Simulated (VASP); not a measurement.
A run of VASP 6.6.1 is set up as follows.

Contents of INCAR:

```
SYSTEM = GaAs
ALGO = Normal
EDIFF = 1E-6
EDIFFG = -0.01
ENCUT = 600
GGA = PE
IBRION = 2
ISIF = 3
ISMEAR = 0
LASPH = .TRUE.
LCHARG = .FALSE.
LREAL = .FALSE.
LWAVE = .FALSE.
NELM = 100
NSW = 100
PREC = Accurate
SIGMA = 0.1
```

Contents of KPOINTS:

```
k-points
0
G
  18 18 18
  0 0 0
```

Contents of POSCAR:

```
GaAs
1.0
    0.0000000000      2.6967917650      2.6967917650
    2.6967917650      0.0000000000      2.6967917650
    2.6967917650      2.6967917650      0.0000000000
Ga As
1 1
Direct
    0.0000000000      0.0000000000      0.0000000000
    0.5000000000      0.5000000000      0.5000000000
```

Potentials or basis: VASP PAW PBE potentials, release 64 (Ga_d, As).

Launch:

```console
$ cat potpaw_PBE.64/Ga_d/POTCAR potpaw_PBE.64/As/POTCAR > POTCAR
$ mpirun -np 1 vasp_std > vasp.out
```

What does it give for the band gap on the k mesh?

Zero (bands 9 and 10 overlap by 3.13 eV).

Final structure:
```yaml
crystal:
  lattice:
    - [0.00000, 2.69679, 2.69679]
    - [2.69679, 0.00000, 2.69679]
    - [2.69679, 2.69679, 0.00000]
  atoms:
    - { symbol: Ga, position: [0.00000, 0.00000, 0.00000] }
    - { symbol: As, position: [0.50000, 0.50000, 0.50000] }
```

Caveat: the relaxation stopped at its first step, so nothing moved.

Time and hardware: the PBE cell relaxation behind this (2 atoms in its input) took 70 s (wall time) on one MPI rank of Intel Xeon Platinum 8488C (Sapphire Rapids). The host was shared, so the time is rough.
